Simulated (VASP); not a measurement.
Set up this calculation in VASP 6.6.1, as the native input.

```yaml
Task: single point
Functional: PBEsol
Potentials_or_basis: VASP PAW PBE potentials, release 64 (Ti_sv)
Cutoff: 500 eV
k_mesh: 6 × 6 × 6
Occupations: gaussian, width 0.1 eV
Spin: no spin polarisation
Dipole_correction: no
Further_INCAR_settings: ALGO = Normal; EDIFF = 1e-06; NBANDS = 32
```

The structure of Ti lies in POSCAR:

```
Ti
1.0
    4.0551211570      0.0000000000      0.0000000000
    0.0000000000      4.0551211570      0.0000000000
    0.0000000000      0.0000000000      4.0551211570
Ti
4
Direct
    0.0000000000      0.0000000000      0.0000000000
    0.0000000000      0.5000000000      0.5000000000
    0.5000000000      0.0000000000      0.5000000000
    0.5000000000      0.5000000000      0.0000000000
```

This isn't the form of Ti at room conditions, which is hcp.

These files were run (other wordings do the same):

INCAR

```
ALGO = Normal
EDIFF = 1E-6
ENCUT = 500
GGA = PS
GGA_COMPAT = F
ISIF = 2
ISMEAR = 0
LASPH = T
LCHARG = T
LELF = T
LREAL = F
LVHAR = T
LWAVE = F
NBANDS = 32
NELM = 120
PREC = Accurate
SIGMA = 0.1
```

KPOINTS

```
k-points
0
Gamma
  6 6 6
```

Potentials or basis: VASP PAW PBE potentials, release 64 (Ti_sv).

Run with:

```sh
$ cat potpaw_PBE.64/Ti_sv/POTCAR > POTCAR
$ mpirun -np 1 vasp_std > vasp.out
```

It gave:

```
Pressure               : -0.3 GPa
Band gap on the k mesh : zero (bands 24 and 25 overlap by 1.29 eV)
```

Caveat: the PAW data sets were made with another functional, which shifts forces and pressure a little.

Wall time 49 s on 1 thread of Intel Xeon 8481C, on a shared host, peak memory 0.18 GiB.
